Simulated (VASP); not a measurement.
# Si (R-3m) in VASP: a series of runs

Runs on Si. Level: PBE. Tasks: single point.

All numbers are computed with VASP 6.6.1; they aren't measurements. Logs are shortened: lines on timing, memory, paths and dates and some standing lists are left out, and cuts for length are marked.

## (1) The cell of the first run

It takes space group R-3m (No. 166, trigonal). The conventional cell has a = 3.868 Å, b = 3.868 Å, c = 28.422 Å, α = 90.00°, β = 90.00°, γ = 120.00°. Si (site symmetry 3m) has 4 Si at 2.37 Å within 3.1 Å. Si (site symmetry 3m) has 5 Si at 2.37 to 3.16 Å within 3.2 Å. Si (site symmetry 3m) has 7 Si at 2.37 to 3.26 Å within 3.3 Å.

## (2) Single point, PBE (the part above a cut slid along it)

The input, INCAR:

```
SYSTEM = Si
ALGO = Normal
EDIFF = 1E-7
ENCUT = 520
GGA = PE
ISIF = 2
ISMEAR = 0
ISYM = 0
LASPH = .TRUE.
LCHARG = .FALSE.
LREAL = .FALSE.
LWAVE = .FALSE.
NBANDS = 21
NELM = 100
PREC = Accurate
SIGMA = 0.05
```

The input, KPOINTS:

```
k-points
0
G
  8 8 3
  0 0 0
```

The input, POSCAR:

```
Si
1.0
    2.7348811930     -2.7348811930      0.0000000000
    2.7348811930      0.0000000000     -2.7348811930
    7.2930165148      4.5581353218      4.5581353218
Si
6
Direct
    0.4861222222      0.4861222222      0.5416333333
    0.9305666667     -0.0694333333      0.2083000000
    0.0416777778      0.0416777778      0.8749666667
    0.4027888889      0.4027888889      0.7916333333
    0.8472333333      0.8472333333      0.4583000000
    0.2916777778      0.2916777778      0.1249666667
```

Potentials or basis: VASP PAW PBE potentials, release 64 (Si).

Run with:

```sh
cat potpaw_PBE.64/Si/POTCAR > POTCAR
mpirun -np 1 vasp_std > vasp.out
```

OUTCAR:

```text
SYSTEM = Si
   EDIFF = 1E-7
   ENCUT = 520
   GGA = PE
   ISIF = 2
   ISMEAR = 0
   ISYM = 0
   LASPH = .TRUE.
   LREAL = .FALSE.
   NELM = 100
   PREC = Accurate

 ion  position               nearest neighbor table
   1  0.486  0.486  0.542-   5 2.37   5 2.37   5 2.37   4 2.37
   2  0.931  0.931  0.208-   6 2.37   6 2.37   6 2.37   5 2.37
   3  0.042  0.042  0.875-   4 2.37   4 2.37   4 2.37
   4  0.403  0.403  0.792-   3 2.37   1 2.37   3 2.37   3 2.37
   5  0.847  0.847  0.458-   1 2.37   1 2.37   1 2.37   2 2.37
   6  0.292  0.292  0.125-   2 2.37   2 2.37   2 2.37

IMPORTANT INFORMATION: All symmetrisations will be switched off!
NOSYMM: (Re-)initialisation of all symmetry stuff for point group C_1.

----------------------------------------------------------------------------------------

                                     Primitive cell

  volume of cell :     122.7345

  direct lattice vectors                    reciprocal lattice vectors
     2.734881193 -2.734881193  0.000000000     0.101568499 -0.264078097  0.101568499
     2.734881193  0.000000000 -2.734881193     0.101568499  0.101568499 -0.264078097
     7.293016515  4.558135322  4.558135322     0.060941099  0.060941099  0.060941099

  length of vectors
     3.867706075  3.867706075  9.733513503     0.300615305  0.300615305  0.105553080

  position of ions in fractional coordinates (direct lattice)
     0.486122222  0.486122222  0.541633333
     0.930566667  0.930566667  0.208300000
     0.041677778  0.041677778  0.874966667
     0.402788889  0.402788889  0.791633333
     0.847233333  0.847233333  0.458300000
     0.291677778  0.291677778  0.124966667

  ion indices of the primitive-cell ions
   primitive index   ion index
                 1           1
                 2           2
                 3           3
                 4           4
                 5           5
                 6           6

----------------------------------------------------------------------------------------

 KPOINTS: k-points

Automatic generation of k-mesh.
 Grid dimensions read from file:
 generate k-points for:    8    8    3

 Generating k-lattice:

  Cartesian coordinates                     Fractional coordinates (reciprocal lattice)
     0.012696062 -0.033009762  0.012696062     0.125000000  0.000000000 -0.000000000
     0.012696062  0.012696062 -0.033009762     0.000000000  0.125000000  0.000000000
     0.020313700  0.020313700  0.020313700     0.000000000  0.000000000  0.333333333

  Length of vectors
     0.037576913  0.037576913  0.035184360

  Shift w.r.t. Gamma in fractional coordinates (k-lattice)
     0.000000000  0.000000000  0.000000000

 -----------------------------------------------------------------------------
|                                                                             |
|           W    W    AA    RRRRR   N    N  II  N    N   GGGG   !!!           |
|           W    W   A  A   R    R  NN   N  II  NN   N  G    G  !!!           |
|           W    W  A    A  R    R  N N  N  II  N N  N  G       !!!           |
|           W WW W  AAAAAA  RRRRR   N  N N  II  N  N N  G  GGG   !            |
|           WW  WW  A    A  R   R   N   NN  II  N   NN  G    G                |
|           W    W  A    A  R    R  N    N  II  N    N   GGGG   !!!           |
|                                                                             |
|     Your reciprocal lattice and k-lattice belong to different lattice       |
|     classes:                                                                |
|                                                                             |
|        The reciprocal lattice is rhombohedral (trigonal),                   |
|        whereas your k-lattice is base-centered monoclinic.                  |
|                                                                             |
|     Results are often still useful ...                                      |
|                                                                             |
 -----------------------------------------------------------------------------

 WARNING: IBZKPT: internal override: KBLOWUP is changed to .FALSE.
      ... skipping the blow-up phase ...

 Subroutine IBZKPT returns following result:
 ===========================================

 Found     98 irreducible k-points:

 Following reciprocal coordinates:
            Coordinates               Weight
  0.000000  0.000000  0.000000      1.000000
  0.125000  0.000000 -0.000000      2.000000
  0.250000  0.000000 -0.000000      2.000000
  0.375000  0.000000 -0.000000      2.000000
  0.500000  0.000000 -0.000000      1.000000
  0.000000  0.125000  0.000000      2.000000
[... 16 lines left out ...]
  0.125000  0.375000 -0.000000      2.000000
  0.250000  0.375000 -0.000000      2.000000
 [... further k-points ...]
   k-points           NKPTS =     98   k-points in BZ     NKDIM =     98   number of bands    NBANDS=     21
   number of dos      NEDOS =    301   number of ions     NIONS =      6
   total plane-waves  NPLWV =  64800
   dimension x,y,z NGX =    30 NGY =   30 NGZ =   72
   dimension x,y,z NGXF=    60 NGYF=   60 NGZF=  144
   ions per type =               6
   NGX,Y,Z   is equivalent  to a cutoff of  12.89, 12.89, 12.30 a.u.
   NGXF,Y,Z  is equivalent  to a cutoff of  25.79, 25.79, 24.59 a.u.
 SYSTEM =  Si
   PREC   = accura    normal or accurate (medium, high low for compatibility)
   ISTART =      0    job   : 0-new  1-cont  2-samecut
   ICHARG =      2    charge: 1-file 2-atom 10-const
   ISPIN  =      1    spin polarized calculation?
   LNONCOLLINEAR =      F non collinear calculations
   LSORBIT =      F    spin-orbit coupling
   LASPH  =      T    aspherical Exc in radial PAW
   ENCUT  =  520.0 eV  38.22 Ry    6.18 a.u.   7.19  7.19 18.10*2*pi/ulx,y,z
   NELM   =    100;   NELMIN=  2; NELMDL= -5     # of ELM steps
   EDIFF  = 0.1E-06   stopping-criterion for ELM
   LREAL  =      F    real-space projection
   EDIFFG = 0.1E-05   stopping-criterion for IOM
   NSW    =      0    number of steps for IOM
   IBRION =     -1    ionic relax: 0-MD 1-quasi-New 2-CG
   NFREE  =      0    steps in history (QN), initial steepest desc. (CG)
   ISIF   =      2    stress and relaxation
   ISYM   =      0    0-nonsym 1-usesym 2-fastsym
   POTIM  = 0.5000    time-step for ionic-motion
   TEBEG  =    0.0;   TEEND  =   0.0 temperature during run
   PSTRESS=    0.0 pullay stress
   NELECT =      24.0000    total number of electrons
   NUPDOWN=      -1.0000    fix difference up-down
   EMIN   =  10.00;   EMAX   =-10.00  energy-range for DOS
   EFERMI =   0.00;   METHOD = LEGACY
   ISMEAR =     0;   SIGMA  =   0.05  broadening in eV -4-tet -1-fermi 0-gaus
   EFERMI_NEDOS =   21; number of points for ismear=-14 and -15
   IALGO  =     38    algorithm
   IMIX   =      4    mixing-type and parameters
     AMIX     =   0.40;   BMIX     =  1.00
     AMIX_MAG =   1.60;   BMIX_MAG =  1.00
  volume/ion in A,a.u.               =      20.46       138.04
  Fermi-wavevector in a.u.,A,eV,Ry     =   0.950218  1.795651 12.284882  0.902913
  Thomas-Fermi vector in A             =   2.078574
   LORBIT       =      0    0 simple, 1 ext, 2 COOP (PROOUT), +10 PAW based schemes
   GGA     = PE    functional components
   LHFCALC =     F    Hartree Fock is set to
   AEXX    =    0.0000 exact exchange contribution
   IVDW    =     0    specifies the selected vdW correction
   LEPSILON=     F    determine dielectric tensor
   LRPA    =     F    only Hartree local field effects (RPA)
 non-spin polarized calculation
 Gauss-broadening in eV      SIGMA  =   0.05
  energy-cutoff  :      520.00
  volume of cell :      122.73
 maximum number of plane-waves:      3328
 NGX is ok and might be reduce to    30

 number of electron      24.0000000 magnetization

 Free energy of the ion-electron system (eV)
  ---------------------------------------------------
  ext. energy  EPLUGINS =         0.00000000
  ---------------------------------------------------
  free energy    TOTEN  =       -30.84825484 eV

  energy without entropy =      -30.84400650  energy(sigma->0) =      -30.84613067

 E-fermi :   5.5567     XC(G=0):  -9.3982

 val. band max:        5.5437585840   @ k =  -0.2500   0.3750   0.3333
 cond. band min:       5.5598644068   @ k =   0.0000   0.0000   0.3333
 fundamental gap:      0.0161058228
 Fermi energy:         5.5566941167

 k-point     1 :       0.0000    0.0000    0.0000
  band No.  band energies     occupation
      1      -6.2029      2.00000
      2      -4.9309      2.00000
      3      -4.7853      2.00000
      4       0.3116      2.00000
      5       0.7624      2.00000
      6       4.3508      2.00000
[... 13 lines left out ...]
     20       9.0154      0.00000
     21       9.3063      0.00000

 k-point     2 :       0.1250    0.0000   -0.0000
  band No.  band energies     occupation
      1      -6.0208      2.00000
      2      -4.8064      2.00000
      3      -4.5549      2.00000
      4       0.2755      2.00000
      5       0.9602      2.00000
      6       3.0718      2.00000
[... 13 lines left out ...]
     20       9.2756      0.00000
     21       9.6768      0.00000

 k-point     3 :       0.2500    0.0000   -0.0000
  band No.  band energies     occupation
      1      -5.4843      2.00000
      2      -4.3910      2.00000
      3      -3.9329      2.00000
      4      -0.0704      2.00000
      5       0.9700      2.00000
      6       1.5279      2.00000
[... 13 lines left out ...]
     20      10.5943      0.00000
     21      10.8689      0.00000
[... 457 lines left out ...]
 k-point    23 :       0.1250    0.3750   -0.0000
  band No.  band energies     occupation
      1      -4.9432      2.00000
      2      -4.0879      2.00000
      3      -3.2375      2.00000
      4      -0.7170      2.00000
      5       0.2463      2.00000
      6       0.7956      2.00000
[... 13 lines left out ...]
     20      10.6845      0.00000
     21      11.0707      0.00000

 k-point    24 :       0.2500    0.3750   -0.0000
  band No.  band energies     occupation
      1      -4.9323      2.00000
      2      -4.1251      2.00000
      3      -3.2044      2.00000
      4      -0.6528      2.00000
      5       0.0124      2.00000
      6       1.2004      2.00000
[... 13 lines left out ...]
     20      10.3414      0.00000
     21      10.8887      0.00000

 [... further k-points ...]

------------------------ aborting loop because EDIFF is reached ----------------------------------------

  FORCE on cell =-STRESS in cart. coord.  units (eV):
  Direction    XX          YY          ZZ          XY          YZ          ZX
  --------------------------------------------------------------------------------------
  -------------------------------------------------------------------------------------
  Total       -0.7214076     -0.7484253     -0.7484253      0.8718672      0.8426448      0.8718673
  in kB       -9.4172618     -9.7699513     -9.7699515     11.3813632     10.9998935     11.3813641
  external PRESSURE =      -9.6523882 kB  Pullay stress =       0.0000000 kB

 VOLUME and BASIS-vectors are now :
 -----------------------------------------------------------------------------
  energy-cutoff  :      520.00
  volume of cell :      122.73
      direct lattice vectors                 reciprocal lattice vectors
     2.734881193 -2.734881193  0.000000000     0.101568499 -0.264078097  0.101568499
     2.734881193  0.000000000 -2.734881193     0.101568499  0.101568499 -0.264078097
     7.293016515  4.558135322  4.558135322     0.060941099  0.060941099  0.060941099

 POSITION                                       TOTAL-FORCE (eV/Angst)
 -----------------------------------------------------------------------------------
      6.60911      1.13935      1.13935        -0.235210     -0.224466     -0.224466
      6.60911     -1.59553     -1.59553        -0.140904     -0.152601     -0.152601
      6.60911      3.87423      3.87423         0.080330      0.071159      0.071159
      7.97655      2.50679      2.50679         0.140904      0.152601      0.152601
      7.97655     -0.22809     -0.22809         0.235210      0.224467      0.224467
      2.50679     -0.22809     -0.22809        -0.080330     -0.071160     -0.071160
 -----------------------------------------------------------------------------------
    total drift:                               -0.000002     -0.000001     -0.000001

  FREE ENERGIE OF THE ION-ELECTRON SYSTEM (eV)
  ---------------------------------------------------
  free  energy   TOTEN  =       -30.8482548405 eV

  energy  without entropy=      -30.8440064972  energy(sigma->0) =      -30.84613067
```

Wall time 2.3 min (1 thread of Intel Xeon 6975P-C (Granite Rapids), shared host); peak memory 0.34 GiB.

Results:

```
Free energy            : -30.8483 eV
Pressure               : -1.0 GPa
Largest force          : 0.395 eV/Å
Band gap on the k mesh : zero (bands 12 and 13 overlap by 1.51 eV)
```

Forces in eV/Å, atoms in the order of the input:
```
Si  -0.235 -0.224 -0.224
Si  -0.141 -0.153 -0.153
Si   0.080  0.071  0.071
Si   0.141  0.153  0.153
Si   0.235  0.224  0.224
Si  -0.080 -0.071 -0.071
```

Caveat: the cell differs from its parent crystal (the part above a cut slid along it).

## (3) Single point, PBE (the part above a cut slid along it)

The input, INCAR:

```
PREC = Accurate
ENCUT = 520
EDIFF = 1E-7
ISMEAR = 0
SIGMA = 0.05
LREAL = False
LASPH = True
NELM = 60
ALGO = Normal
ISIF = 2
LWAVE = False
LCHARG = False
GGA = PE
ISYM = 0
NBANDS = 21
```

The input, KPOINTS:

```
Automatic mesh
0
Gamma
  8 8 3
```

The input, POSCAR:

```
Si
1.0
    2.7348811930     -2.7348811930      0.0000000000
    2.7348811930      0.0000000000     -2.7348811930
    9.1162706434      3.6465082574      3.6465082574
Si
6
Direct
    0.3055777778      0.3055777778      0.5416333333
    0.8611333333     -0.1388666667      0.2083000000
   -0.2499777778     -0.2499777778      0.8749666667
    0.1389111111      0.1389111111      0.7916333333
    0.6944666667      0.6944666667      0.4583000000
    0.2500222222      0.2500222222      0.1249666667
```

Potentials or basis: VASP PAW PBE potentials, release 64 (Si).

Run with:

```sh
cat potpaw_PBE.64/Si/POTCAR > POTCAR
mpirun -np 1 vasp_std > vasp.out
```

It took 2.3 min on 1 thread of Intel Xeon 6975P-C (Granite Rapids), shared host; peak memory 0.35 GiB.

The run converged. Its results:

| Item | Value |
| --- | --- |
| Free energy | -31.1725 eV |
| Pressure | -1.9 GPa |
| Largest force | 0.220 eV/Å |
| Band gap on the k mesh | zero (bands 12 and 13 overlap by 1.12 eV) |

Forces on the atoms (eV/Å):
```
Si  -0.082 -0.084 -0.084
Si  -0.062 -0.060 -0.060
Si   0.114  0.133  0.133
Si   0.062  0.060  0.060
Si   0.082  0.084  0.084
Si  -0.114 -0.133 -0.133
```

Stress tensor (GPa, compression positive):
```
-1.84  0.87  0.87
 0.87 -1.98  0.72
 0.87  0.72 -1.98
```

Levels at points of the mesh, in eV from the Fermi level:
```
           k point  band 9  band 10  band 11  band 12  band 13  band 14  band 15  band 16
(0.00, 0.00, 0.00)   -0.53    -0.01    -0.01     0.68     1.87     2.12     2.30     3.04
(0.50, 0.00, 0.00)   -2.22    -1.56    -1.52    -0.96    -0.44     1.13     2.17     2.72
(0.00, 0.50, 0.00)   -2.22    -1.56    -1.52    -0.96    -0.44     1.13     2.17     2.72
(0.50, 0.50, 0.00)   -2.22    -1.56    -1.52    -0.96    -0.44     1.13     2.17     2.72
```

Caveat: the cell differs from its parent crystal (the part above a cut slid along it).

The gap in the log of VASP goes by the Fermi energy; the results here count the filled bands.